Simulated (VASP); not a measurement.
# NaMgSeCl (an interface model) in VASP: single point with PBE

Aim: the single point of NaMgSeCl (an interface model) with PBE.

Everything below comes from runs of VASP 6.6.1. Logs are shortened: lines on timing, memory, paths and dates and some standing lists are left out, and cuts for length are marked.

### 1 The cell of the first run

The cell holds layers of an interface, 16 atoms: a = 4.028 Å, b = 4.028 Å, c = 22.174 Å, α = 90.00°, β = 90.00°, γ = 90.00°.

### 2 Single point, PBE

File INCAR:

```
PREC     = Accurate       # precision mode
ENCUT    = 520            # plane-wave cutoff, eV
EDIFF    = 1E-6           # SCF threshold, eV
ISMEAR   = 0              # smearing method
SIGMA    = 0.03           # smearing width, eV
LREAL    = F              # projectors in reciprocal space
LASPH    = T              # aspherical terms in the spheres
NELM     = 120            # most SCF steps
ALGO     = Normal         # electronic algorithm
ISIF     = 2              # what is computed and relaxed
LWAVE    = F              # write WAVECAR
LCHARG   = F              # write CHGCAR
GGA      = PE             # functional
NBANDS   = 58             # bands
GGA_COMPAT= F
```

File KPOINTS:

```
Automatic mesh
0
Gamma
  6 6 2
```

File POSCAR:

```
NaMgSeCl
1.0
    4.0276378967      0.0000000000      0.0000000000
    0.0000000000      4.0276378967      0.0000000000
    0.0000000000      0.0000000000     22.1738107542
Na Cl Mg Se
4 4 4 4
Direct
    0.0000000000      0.0000000000      0.0024417912
    0.5000000000      0.5000000000      0.1282845398
    1.0000000000      1.0000000000      0.2570308328
    0.5000000000      0.5000000000      0.3828735814
    0.5000000000      0.5000000000     -0.0007581068
    0.0000000000      0.0000000000      0.1292417812
    0.5000000000      0.5000000000      0.2560735914
    0.0000000000      1.0000000000      0.3860734793
    1.0000000000      1.0000000000      0.5118938397
    0.5000000000      0.5000000000      0.6311609363
    1.0000000000      1.0000000000      0.7541544362
    0.5000000000      0.5000000000      0.8734215328
    0.5000000000      0.5000000000      0.5106125426
    1.0000000000      1.0000000000      0.6322835207
    0.5000000000      0.5000000000      0.7530318519
    1.0000000000      1.0000000000      0.8747028300
```

Potentials or basis: VASP PAW PBE potentials, release 64 (Na_pv, Cl, Mg, Se).

Run with:

```console
cat potpaw_PBE.64/Na_pv/POTCAR potpaw_PBE.64/Cl/POTCAR potpaw_PBE.64/Mg/POTCAR potpaw_PBE.64/Se/POTCAR > POTCAR
mpirun -np 1 vasp_std > vasp.out
```

OUTCAR:

```text
PREC = Accurate
   ENCUT = 520
   EDIFF = 1E-6
   ISMEAR = 0
   LREAL = F
   LASPH = T
   NELM = 120
   ISIF = 2
   GGA = PE

 ion  position               nearest neighbor table
   1  0.000  0.000  0.002-
   2  0.500  0.500  0.128-
   3  0.000  0.000  0.257-
   4  0.500  0.500  0.383-
   5  0.500  0.500  0.999-  12 2.79
   6  0.000  0.000  0.129-
   7  0.500  0.500  0.256-
   8  0.000  0.000  0.386-   9 2.79
   9  0.000  0.000  0.512-  14 2.67   8 2.79  13 2.85  13 2.85  13 2.85  13 2.85
  10  0.500  0.500  0.631-  13 2.67  15 2.70  14 2.85  14 2.85  14 2.85  14 2.85
  11  0.000  0.000  0.754-  16 2.67  14 2.70  15 2.85  15 2.85  15 2.85  15 2.85
  12  0.500  0.500  0.873-  15 2.67   5 2.79  16 2.85  16 2.85  16 2.85  16 2.85
  13  0.500  0.500  0.511-  10 2.67   9 2.85   9 2.85   9 2.85   9 2.85
  14  0.000  0.000  0.632-   9 2.67  11 2.70  10 2.85  10 2.85  10 2.85  10 2.85
  15  0.500  0.500  0.753-  12 2.67  10 2.70  11 2.85  11 2.85  11 2.85  11 2.85
  16  0.000  0.000  0.875-  11 2.67  12 2.85  12 2.85  12 2.85  12 2.85

  LATTYP: Found a simple tetragonal cell.
 ALAT       =     4.0276378967
 C/A-ratio  =     5.5054131784

  Lattice vectors:

 A1 = (   4.0276378967,   0.0000000000,   0.0000000000)
 A2 = (   0.0000000000,   4.0276378967,   0.0000000000)
 A3 = (   0.0000000000,   0.0000000000,  22.1738107542)

Analysis of symmetry for initial positions (statically):
=====================================================================
 Subroutine PRICEL returns:
 Original cell was already a primitive cell.

 Routine SETGRP: Setting up the symmetry group for a
 simple tetragonal supercell.

 Subroutine GETGRP returns: Found 16 space group operations
 (whereof  8 operations were pure point group operations)
 out of a pool of 16 trial point group operations.

The static configuration has the point symmetry C_4v.
 The point group associated with its full space group is D_4h.

Analysis of symmetry for dynamics (positions and initial velocities):
=====================================================================
 Subroutine PRICEL returns:
 Original cell was already a primitive cell.

 Routine SETGRP: Setting up the symmetry group for a
 simple tetragonal supercell.

 Subroutine GETGRP returns: Found 16 space group operations
 (whereof  8 operations were pure point group operations)
 out of a pool of 16 trial point group operations.

The dynamic configuration has the point symmetry C_4v.
 The point group associated with its full space group is D_4h.

 Subroutine INISYM returns: Found 16 space group operations
 (whereof  8 operations are pure point group operations),
 and found     1 'primitive' translations

----------------------------------------------------------------------------------------

                                     Primitive cell

  volume of cell :     359.7006

  direct lattice vectors                    reciprocal lattice vectors
     4.027637897  0.000000000  0.000000000     0.248284485  0.000000000  0.000000000
     0.000000000  4.027637897  0.000000000     0.000000000  0.248284485  0.000000000
     0.000000000  0.000000000 22.173810754     0.000000000  0.000000000  0.045098247

  length of vectors
     4.027637897  4.027637897 22.173810754     0.248284485  0.248284485  0.045098247

  position of ions in fractional coordinates (direct lattice)
     0.000000000  0.000000000  0.002441791
     0.500000000  0.500000000  0.128284540
     0.000000000  0.000000000  0.257030833
     0.500000000  0.500000000  0.382873581
     0.500000000  0.500000000  0.999241893
     0.000000000  0.000000000  0.129241781
[... 8 lines left out ...]
     0.500000000  0.500000000  0.753031852
     0.000000000  0.000000000  0.874702830

  ion indices of the primitive-cell ions
   primitive index   ion index
                 1           1
                 2           2
                 3           3
                 4           4
                 5           5
                 6           6
[... 8 lines left out ...]
                15          15
                16          16

----------------------------------------------------------------------------------------

 KPOINTS: Automatic mesh

Automatic generation of k-mesh.
 Grid dimensions read from file:
 generate k-points for:    6    6    2

 Generating k-lattice:

  Cartesian coordinates                     Fractional coordinates (reciprocal lattice)
     0.041380747  0.000000000  0.000000000     0.166666667  0.000000000  0.000000000
     0.000000000  0.041380747  0.000000000     0.000000000  0.166666667  0.000000000
     0.000000000  0.000000000  0.022549124     0.000000000  0.000000000  0.500000000

  Length of vectors
     0.041380747  0.041380747  0.022549124

  Shift w.r.t. Gamma in fractional coordinates (k-lattice)
     0.000000000  0.000000000  0.000000000

 Subroutine IBZKPT returns following result:
 ===========================================

 Found     20 irreducible k-points:

 Following reciprocal coordinates:
            Coordinates               Weight
  0.000000  0.000000  0.000000      1.000000
  0.166667  0.000000  0.000000      4.000000
  0.333333  0.000000  0.000000      4.000000
  0.500000  0.000000  0.000000      2.000000
  0.166667  0.166667  0.000000      4.000000
  0.333333  0.166667  0.000000      8.000000
[... 12 lines left out ...]
  0.500000  0.333333  0.500000      4.000000
  0.500000  0.500000  0.500000      1.000000
   k-points           NKPTS =     20   k-points in BZ     NKDIM =     20   number of bands    NBANDS=     58
   number of dos      NEDOS =    301   number of ions     NIONS =     16
   total plane-waves  NPLWV = 151200
   dimension x,y,z NGX =    30 NGY =   30 NGZ =  168
   dimension x,y,z NGXF=    60 NGYF=   60 NGZF=  336
   ions per type =               4   4   4   4
   NGX,Y,Z   is equivalent  to a cutoff of  12.38, 12.38, 12.60 a.u.
   NGXF,Y,Z  is equivalent  to a cutoff of  24.77, 24.77, 25.19 a.u.
 SYSTEM =  unknown system
   PREC   = accura    normal or accurate (medium, high low for compatibility)
   ISTART =      0    job   : 0-new  1-cont  2-samecut
   ICHARG =      2    charge: 1-file 2-atom 10-const
   ISPIN  =      1    spin polarized calculation?
   LNONCOLLINEAR =      F non collinear calculations
   LSORBIT =      F    spin-orbit coupling
   LASPH  =      T    aspherical Exc in radial PAW
   ENCUT  =  520.0 eV  38.22 Ry    6.18 a.u.   7.49  7.49 41.23*2*pi/ulx,y,z
   NELM   =    120;   NELMIN=  2; NELMDL= -5     # of ELM steps
   EDIFF  = 0.1E-05   stopping-criterion for ELM
   LREAL  =      F    real-space projection
   EDIFFG = 0.1E-04   stopping-criterion for IOM
   NSW    =      0    number of steps for IOM
   IBRION =     -1    ionic relax: 0-MD 1-quasi-New 2-CG
   NFREE  =      0    steps in history (QN), initial steepest desc. (CG)
   ISIF   =      2    stress and relaxation
   ISYM   =      2    0-nonsym 1-usesym 2-fastsym
   POTIM  = 0.5000    time-step for ionic-motion
   TEBEG  =    0.0;   TEEND  =   0.0 temperature during run
   PSTRESS=    0.0 pullay stress
   NELECT =      88.0000    total number of electrons
   NUPDOWN=      -1.0000    fix difference up-down
   EMIN   =  10.00;   EMAX   =-10.00  energy-range for DOS
   EFERMI =   0.00;   METHOD = LEGACY
   ISMEAR =     0;   SIGMA  =   0.03  broadening in eV -4-tet -1-fermi 0-gaus
   EFERMI_NEDOS =   21; number of points for ismear=-14 and -15
   IALGO  =     38    algorithm
   IMIX   =      4    mixing-type and parameters
     AMIX     =   0.40;   BMIX     =  1.00
     AMIX_MAG =   1.60;   BMIX_MAG =  1.00
  volume/ion in A,a.u.               =      22.48       151.71
  Fermi-wavevector in a.u.,A,eV,Ry     =   1.023895  1.934881 14.263811  1.048361
  Thomas-Fermi vector in A             =   2.157653
   LORBIT       =      0    0 simple, 1 ext, 2 COOP (PROOUT), +10 PAW based schemes
   GGA     = PE    functional components
   LHFCALC =     F    Hartree Fock is set to
   AEXX    =    0.0000 exact exchange contribution
   IVDW    =     0    specifies the selected vdW correction
   LEPSILON=     F    determine dielectric tensor
   LRPA    =     F    only Hartree local field effects (RPA)
 non-spin polarized calculation
 Gauss-broadening in eV      SIGMA  =   0.03
  energy-cutoff  :      520.00
  volume of cell :      359.70
 maximum number of plane-waves:      9771
 NGX is ok and might be reduce to    30
   NGX = 15   NGY = 15   NGZ = 83

 number of electron      87.9999939 magnetization

 Free energy of the ion-electron system (eV)
  ---------------------------------------------------
  ext. energy  EPLUGINS =         0.00000000
  ---------------------------------------------------
  free energy    TOTEN  =       -56.61945986 eV

  energy without entropy =      -56.61945986  energy(sigma->0) =      -56.61945986

 E-fermi :   2.3222     XC(G=0):  -8.6068

 val. band max:        2.1669955396   @ k =   0.0000   0.0000   0.0000
 cond. band min:       4.1988831090   @ k =   0.0000   0.0000   0.0000
 fundamental gap:      2.0318875693
 Fermi energy:         2.3221790154

 k-point     1 :       0.0000    0.0000    0.0000
  band No.  band energies     occupation
      1     -21.5653      2.00000
      2     -21.5564      2.00000
      3     -21.5555      2.00000
      4     -21.5555      2.00000
      5     -21.5520      2.00000
      6     -21.5520      2.00000
[... 48 lines left out ...]
     55       7.5169      0.00000
     56       7.9653      0.00000

 k-point     2 :       0.1667    0.0000    0.0000
  band No.  band energies     occupation
      1     -21.5653      2.00000
      2     -21.5608      2.00000
      3     -21.5550      2.00000
      4     -21.5549      2.00000
      5     -21.5548      2.00000
      6     -21.5518      2.00000
[... 48 lines left out ...]
     55       7.9859      0.00000
     56       8.4750      0.00000

 k-point     3 :       0.3333    0.0000    0.0000
  band No.  band energies     occupation
      1     -21.5678      2.00000
      2     -21.5676      2.00000
      3     -21.5581      2.00000
      4     -21.5556      2.00000
      5     -21.5534      2.00000
      6     -21.5517      2.00000
[... 936 lines left out ...]
 k-point    19 :       0.5000    0.3333    0.5000
  band No.  band energies     occupation
      1     -21.5659      2.00000
      2     -21.5659      2.00000
      3     -21.5598      2.00000
      4     -21.5597      2.00000
      5     -21.5575      2.00000
      6     -21.5575      2.00000
[... 48 lines left out ...]
     55       7.8735      0.00000
     56       7.8735      0.00000

 k-point    20 :       0.5000    0.5000    0.5000
  band No.  band energies     occupation
      1     -21.5652      2.00000
      2     -21.5652      2.00000
      3     -21.5600      2.00000
      4     -21.5600      2.00000
      5     -21.5591      2.00000
      6     -21.5591      2.00000
[... 48 lines left out ...]
     55       7.9275      0.00000
     56       7.9275      0.00000
 [bands above 56 left out]

------------------------ aborting loop because EDIFF is reached ----------------------------------------

  FORCE on cell =-STRESS in cart. coord.  units (eV):
  Direction    XX          YY          ZZ          XY          YZ          ZX
  --------------------------------------------------------------------------------------
  -------------------------------------------------------------------------------------
  Total       -4.4013253     -4.4013253      0.5401062      0.0000000      0.0000000      0.0000000
  in kB      -19.6043692    -19.6043692      2.4057391      0.0000000      0.0000000      0.0000000
  external PRESSURE =     -12.2676664 kB  Pullay stress =       0.0000000 kB

 VOLUME and BASIS-vectors are now :
 -----------------------------------------------------------------------------
  energy-cutoff  :      520.00
  volume of cell :      359.70
      direct lattice vectors                 reciprocal lattice vectors
     4.027637897  0.000000000  0.000000000     0.248284485  0.000000000  0.000000000
     0.000000000  4.027637897  0.000000000     0.000000000  0.248284485  0.000000000
     0.000000000  0.000000000 22.173810754     0.000000000  0.000000000  0.045098247

 POSITION                                       TOTAL-FORCE (eV/Angst)
 -----------------------------------------------------------------------------------
      0.00000      0.00000      0.05414         0.000000      0.000000      0.002035
      2.01382      2.01382      2.84456         0.000000     -0.000000     -0.001023
      0.00000      0.00000      5.69935         0.000000      0.000000      0.001023
      2.01382      2.01382      8.48977         0.000000      0.000000     -0.002035
      2.01382      2.01382     22.15700         0.000000      0.000000     -0.008157
      0.00000      0.00000      2.86578         0.000000      0.000000     -0.000684
[... 8 lines left out ...]
      2.01382      2.01382     16.69759         0.000000     -0.000000      0.000924
      0.00000      0.00000     19.39550         0.000000      0.000000     -0.006657
 -----------------------------------------------------------------------------------
    total drift:                                0.000000      0.000000     -0.000029

  FREE ENERGIE OF THE ION-ELECTRON SYSTEM (eV)
  ---------------------------------------------------
  free  energy   TOTEN  =       -56.6194598632 eV

  energy  without entropy=      -56.6194598632  energy(sigma->0) =      -56.61945986
```

Wall time 15 min (1 thread of Intel Xeon 8259CL, shared host); peak memory 0.6 GiB.

Results:

```yaml
Free_energy: -56.6195 eV
Pressure: -1.2 GPa
Largest_force: 0.008 eV/Å
Band_gap_on_the_k_mesh: 2.03 eV
```

Forces on the atoms (eV/Å):
```
Na   0.000  0.000  0.002
Na   0.000  0.000 -0.001
Na   0.000  0.000  0.001
Na   0.000  0.000 -0.002
Cl   0.000  0.000 -0.008
Cl   0.000  0.000 -0.001
Cl   0.000  0.000  0.001
Cl   0.000  0.000  0.008
Mg   0.000  0.000 -0.001
Mg   0.000  0.000 -0.002
Mg   0.000  0.000  0.002
Mg   0.000  0.000  0.001
Se   0.000  0.000  0.007
Se   0.000  0.000 -0.001
Se   0.000  0.000  0.001
Se   0.000  0.000 -0.007
```

Levels at points of the mesh, in eV from the valence-band top:
```tsv
k point	band 40	band 41	band 42	band 43	band 44	band 45	band 46	band 47	band 48	band 49
(0.00, 0.00, 0.00)	-0.64	-0.54	-0.54	0.00	0.00	2.03	2.09	2.89	3.08	3.45
(0.50, 0.00, 0.00)	-0.67	-0.50	-0.50	-0.47	-0.47	3.95	3.95	4.45	4.45	4.73
(0.50, 0.50, 0.00)	-2.20	-1.52	-1.52	-1.51	-1.51	2.15	2.15	3.54	3.54	4.68
(0.00, 0.00, 0.50)	-0.65	-0.54	-0.54	0.00	0.00	2.09	2.17	2.52	3.36	3.55
(0.50, 0.00, 0.50)	-0.67	-0.50	-0.50	-0.47	-0.47	3.97	3.97	4.35	4.35	4.83
(0.50, 0.50, 0.50)	-2.20	-1.52	-1.52	-1.51	-1.51	2.15	2.15	3.52	3.52	4.70
```
